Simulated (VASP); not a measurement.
# Si (Fd-3m) in VASP: vibrations by perturbation theory with PBE

Aim: the vibrations by perturbation theory of Si with PBE.

All numbers are computed with VASP 6.6.1; they aren't measurements. Logs are shortened: lines on timing, memory, paths and dates and some standing lists are left out, and cuts for length are marked.

### Step 1. The cell of the first run

It takes space group Fd-3m (No. 227, cubic). Conventional cell: a = 5.431 Å, b = 5.431 Å, c = 5.431 Å, α = 90.00°, β = 90.00°, γ = 90.00°. Within 3.1 Å of Si (site symmetry -43m) lie 4 Si at 2.35 Å.

### Step 2. Vibrations by perturbation theory, PBE

Contents of INCAR:

```
SYSTEM = Si
PREC = Accurate
ENCUT = 500
EDIFF = 1E-8
ISMEAR = 0
SIGMA = 0.01
LREAL = .FALSE.
LASPH = .TRUE.
NELM = 120
ALGO = Normal
ISIF = 2
LWAVE = .FALSE.
LCHARG = .FALSE.
GGA = PE
NBANDS = 11
IBRION = 8
NSW = 1
GGA_COMPAT = .FALSE.
```

Contents of KPOINTS:

```
Automatic mesh
0
G
  8 8 8
  0 0 0
```

Contents of POSCAR:

```
Si
1.0
   -2.7155000000      0.0000000000      2.7155000000
    0.0000000000      2.7155000000      2.7155000000
   -2.7155000000      2.7155000000      0.0000000000
Si
2
Direct
    0.0000000000      0.0000000000      0.0000000000
    0.2500000000      0.2500000000      0.2500000000
```

Potentials or basis: VASP PAW PBE potentials, release 64 (Si).

Run with:

```bash
$ cat potpaw_PBE.64/Si/POTCAR > POTCAR
$ mpirun -np 1 vasp_std > vasp.out
```

OUTCAR:

```text
SYSTEM = Si
   PREC = Accurate
   ENCUT = 500
   EDIFF = 1E-8
   ISMEAR = 0
   LREAL = .FALSE.
   LASPH = .TRUE.
   NELM = 120
   ISIF = 2
   GGA = PE
   IBRION = 8
   NSW = 1

 ion  position               nearest neighbor table
   1  0.000  0.000  0.000-   2 2.35   2 2.35   2 2.35   2 2.35
   2  0.250  0.250  0.250-   1 2.35   1 2.35   1 2.35   1 2.35

  LATTYP: Found a face centered cubic cell.
 ALAT       =     5.4310000000

  Lattice vectors:

 A1 = (  -2.7155000000,   0.0000000000,   2.7155000000)
 A2 = (   0.0000000000,   2.7155000000,   2.7155000000)
 A3 = (  -2.7155000000,   2.7155000000,   0.0000000000)

Analysis of symmetry for initial positions (statically):
=====================================================================
 Subroutine PRICEL returns:
 Original cell was already a primitive cell.

 Routine SETGRP: Setting up the symmetry group for a
 face centered cubic supercell.

 Subroutine GETGRP returns: Found 48 space group operations
 (whereof 24 operations were pure point group operations)
 out of a pool of 48 trial point group operations.

The static configuration has the point symmetry T_d .
 The point group associated with its full space group is O_h .

Analysis of symmetry for dynamics (positions and initial velocities):
=====================================================================
 Subroutine PRICEL returns:
 Original cell was already a primitive cell.

 Routine SETGRP: Setting up the symmetry group for a
 face centered cubic supercell.

 Subroutine GETGRP returns: Found 48 space group operations
 (whereof 24 operations were pure point group operations)
 out of a pool of 48 trial point group operations.

The dynamic configuration has the point symmetry T_d .
 The point group associated with its full space group is O_h .

 Subroutine INISYM returns: Found 48 space group operations
 (whereof 24 operations are pure point group operations),
 and found     1 'primitive' translations

----------------------------------------------------------------------------------------

                                     Primitive cell

  volume of cell :      40.0479

  direct lattice vectors                    reciprocal lattice vectors
    -2.715500000  0.000000000  2.715500000    -0.184128153 -0.184128153  0.184128153
     0.000000000  2.715500000  2.715500000     0.184128153  0.184128153  0.184128153
    -2.715500000  2.715500000  0.000000000    -0.184128153  0.184128153 -0.184128153

  length of vectors
     3.840296929  3.840296929  3.840296929     0.318919316  0.318919316  0.318919316

  position of ions in fractional coordinates (direct lattice)
     0.000000000  0.000000000  0.000000000
     0.250000000  0.250000000  0.250000000

  ion indices of the primitive-cell ions
   primitive index   ion index
                 1           1
                 2           2

----------------------------------------------------------------------------------------

 KPOINTS: Automatic mesh

Automatic generation of k-mesh.
 Grid dimensions read from file:
 generate k-points for:    8    8    8

 Generating k-lattice:

  Cartesian coordinates                     Fractional coordinates (reciprocal lattice)
    -0.023016019 -0.023016019  0.023016019     0.125000000  0.000000000  0.000000000
     0.023016019  0.023016019  0.023016019     0.000000000  0.125000000  0.000000000
    -0.023016019  0.023016019 -0.023016019     0.000000000  0.000000000  0.125000000

  Length of vectors
     0.039864915  0.039864915  0.039864915

  Shift w.r.t. Gamma in fractional coordinates (k-lattice)
     0.000000000  0.000000000  0.000000000
[... 76 lines left out ...]
   GGA     = PE    functional components
   LHFCALC =     F    Hartree Fock is set to
   AEXX    =    0.0000 exact exchange contribution
   IVDW    =     0    specifies the selected vdW correction
   LEPSILON=     F    determine dielectric tensor
   LRPA    =     F    only Hartree local field effects (RPA)
 non-spin polarized calculation
 Gauss-broadening in eV      SIGMA  =   0.01
  energy-cutoff  :      500.00
  volume of cell :       40.05
 maximum number of plane-waves:      1036
   NGX = 13   NGY = 13   NGZ = 13

--------------------------------------- Ionic step        1  -------------------------------------------

 number of electron       8.0000001 magnetization

 Free energy of the ion-electron system (eV)
  ---------------------------------------------------
  ext. energy  EPLUGINS =         0.00000000
  ---------------------------------------------------
  free energy    TOTEN  =       -10.84104930 eV

  energy without entropy =      -10.84104930  energy(sigma->0) =      -10.84104930

 E-fermi :   5.8752     XC(G=0):  -9.4075

 val. band max:        5.8257243642   @ k =   0.0000   0.0000   0.0000
 cond. band min:       6.4419914536   @ k =   0.3750   0.3750   0.0000
 fundamental gap:      0.6162670894
 Fermi energy:         5.8751686240

 k-point     1 :       0.0000    0.0000    0.0000
  band No.  band energies     occupation
      1      -6.1308      2.00000
      2       5.8257      2.00000
      3       5.8257      2.00000
      4       5.8257      2.00000
      5       8.3907      0.00000
      6       8.3907      0.00000
      7       8.3907      0.00000
      8       9.1978      0.00000
      9      13.5449      0.00000
     10      13.5449      0.00000
     11      13.7852      0.00000
[... 309 lines left out ...]
 k-point    24 :      -0.3750    0.2500    0.1250
  band No.  band energies     occupation
      1      -3.2612      2.00000
      2      -0.9565      2.00000
      3       2.3794      2.00000
      4       3.6695      2.00000
      5       8.8943      0.00000
      6       8.9577      0.00000
      7      11.7370      0.00000
      8      12.9422      0.00000
      9      13.2231      0.00000
     10      16.4074      0.00000
     11      17.5256      0.00000

 [... further k-points ...]
[... 5 lines left out ...]
  --------------------------------------------------------------------------------------
  -------------------------------------------------------------------------------------
  Total        0.4828410      0.4828410      0.4828410      0.0000000      0.0000000      0.0000000
  in kB       19.3168052     19.3168052     19.3168052      0.0000000      0.0000000      0.0000000
  external PRESSURE =      19.3168052 kB  Pullay stress =       0.0000000 kB

 VOLUME and BASIS-vectors are now :
 -----------------------------------------------------------------------------
  energy-cutoff  :      500.00
  volume of cell :       40.05
      direct lattice vectors                 reciprocal lattice vectors
    -2.715500000  0.000000000  2.715500000    -0.184128153 -0.184128153  0.184128153
     0.000000000  2.715500000  2.715500000     0.184128153  0.184128153  0.184128153
    -2.715500000  2.715500000  0.000000000    -0.184128153  0.184128153 -0.184128153

 POSITION                                       TOTAL-FORCE (eV/Angst)
 -----------------------------------------------------------------------------------
      0.00000      0.00000      0.00000        -0.000000     -0.000000      0.000000
     -1.35775      1.35775      1.35775         0.000000      0.000000     -0.000000
 -----------------------------------------------------------------------------------
    total drift:                               -0.000000      0.000000     -0.000000

  FREE ENERGIE OF THE ION-ELECTRON SYSTEM (eV)
  ---------------------------------------------------
  free  energy   TOTEN  =       -10.8410493034 eV

  energy  without entropy=      -10.8410493034  energy(sigma->0) =      -10.84104930

[... ionic steps 2 to 3 ...]

--------------------------------------- Ionic step        4  -------------------------------------------

 Free energy of the ion-electron system (eV)
  ---------------------------------------------------
  ---------------------------------------------------
  free energy    TOTEN  =        -0.01742411 eV

  energy without entropy =       -0.01742411

------------------------ aborting loop because EDIFF is reached ----------------------------------------

 INTERNAL STRAIN TENSOR  FOR ION    1  DIRECTION 1   (eV/Angst):
 -----------------------------------------------------------------------------
     0.01096  0.00000  0.00000
     0.00000 -0.00790 -9.58089
     0.00000 -9.58089 -0.00790

 INTERNAL STRAIN TENSOR FOR ION    2 for displacements in x,y,z  (eV/Angst):
          X           Y           Z          XY          YZ          ZX
  --------------------------------------------------------------------------------
  x     0.00000     0.00000     0.00000     0.00000     9.58089     0.00000
  y     0.00000     0.00000     0.00000     0.00000     0.00000     9.58089
  z     0.00000     0.00000     0.00000     9.58089     0.00000     0.00000

 SECOND DERIVATIVES (NOT SYMMETRIZED)
 ------------------------------------
               1X          1Y          1Z          2X          2Y          2Z
  1X   -13.609532    0.000000    0.000000   13.609532    0.000000    0.000000
  1Y     0.000000  -13.609532    0.000000    0.000000   13.609532    0.000000
  1Z     0.000000    0.000000  -13.609532    0.000000    0.000000   13.609532
  2X    13.609532    0.000000    0.000000  -13.609532    0.000000    0.000000
  2Y     0.000000   13.609532    0.000000    0.000000  -13.609532    0.000000
  2Z     0.000000    0.000000   13.609532    0.000000    0.000000  -13.609532

 Eigenvectors and eigenvalues of the dynamical matrix
 ----------------------------------------------------

   1 f  =   15.390407 THz    96.700778 2PiTHz  513.368712 cm-1    63.649580 meV
             X         Y         Z           dx          dy          dz
      0.000000  0.000000  0.000000     0.707107    0.000000    0.000000
     -1.357750  1.357750  1.357750    -0.707107    0.000000    0.000000
[... 16 lines left out ...]
   5 f  =    0.000000 THz     0.000000 2PiTHz    0.000000 cm-1     0.000000 meV
             X         Y         Z           dx          dy          dz
      0.000000  0.000000  0.000000     0.707107    0.000000    0.000000
     -1.357750  1.357750  1.357750     0.707107    0.000000    0.000000

   6 f/i=    0.000000 THz     0.000000 2PiTHz    0.000002 cm-1     0.000000 meV
             X         Y         Z           dx          dy          dz
      0.000000  0.000000  0.000000     0.000000   -0.268059   -0.654328
     -1.357750  1.357750  1.357750     0.000000   -0.268059   -0.654328

--------------------------------------------------------------------------------------------------------

 ELASTIC MODULI CONTR FROM IONIC RELAXATION (kBar)
 Direction    XX          YY          ZZ          XY          YZ          ZX
 --------------------------------------------------------------------------------
 XX           0.0000      0.0000      0.0000      0.0000      0.0000      0.0000
 YY           0.0000      0.0000      0.0000      0.0000      0.0000      0.0000
 ZZ           0.0000      0.0000      0.0000      0.0000      0.0000      0.0000
 XY           0.0000      0.0000      0.0000   -269.8360      0.0000      0.0000
 YZ           0.0000      0.0000      0.0000      0.0000   -269.8360      0.0000
 ZX           0.0000      0.0000      0.0000      0.0000      0.0000   -269.8360
 --------------------------------------------------------------------------------
```

It took 49 s on 1 thread of Intel Xeon 8481C, shared host; peak memory 0.21 GiB.

What came out:

```yaml
Highest_phonon_frequency_at_Γ: 513 cm⁻¹
```

Phonon frequencies in cm⁻¹ (negative: imaginary):
```tsv
q point	frequencies
(0.000, 0.000, 0.000)	0 0 0 513 513 513
```

Caveat: the cell stands under pressure or tension, which shifts response properties.
